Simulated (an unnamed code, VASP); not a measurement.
# SrBrF in VASP and in the unnamed code

```xyz
3
Lattice="3.9623 0.0000 0.0000 -1.9811 3.4314 0.0000 0.0000 0.0000 30.7211" Properties=species:S:1:pos:R:3 pbc="T T T"
Sr    0.0000    2.2876    9.3047
F     1.9811    1.1438   10.3645
Br    1.9811    1.1438    7.3308
```

Alike in both runs: task single point; functional LDA; k mesh 12 × 12 × 1; no spin polarisation.

```csv
,VASP,unnamed code
version,VASP 6.6.1,unnamed code
potentials or method,"VASP PAW LDA potentials, release 64 (Sr_sv, F, Br)","plane waves, PAW"
plane-wave cutoff (eV),520,420
occupations,"gaussian, width 0.01 eV",fixed
valence electrons in the cell,24,24
```

```tsv
	VASP	unnamed code	unnamed code less VASP
gap on the k mesh at the Fermi level (eV)	3.38	3.37	-0.017
rms of the force components (eV/Å)	0.147	0.162	+0.0149
```

LDA's correlation is that of Perdew and Zunger in VASP and of Perdew and Wang (1992) in the unnamed code. Atom by atom the forces differ by 0.015 eV/Å (rms over components).

Run times:

- unnamed code: 5.6 s of wall time on 4 threads of an Arm Neoverse V2, started by `dft run input.yaml --threads 4 --pin off --max-ram 5529MiB --backend cpu --events-out ev --progress --plain --runs-dir out`.

Each time is that of a single run on a shared host, so it is rough. A run may also have computed things that aren't shown. The unnamed code was a development build. These times show the scale of the cost.
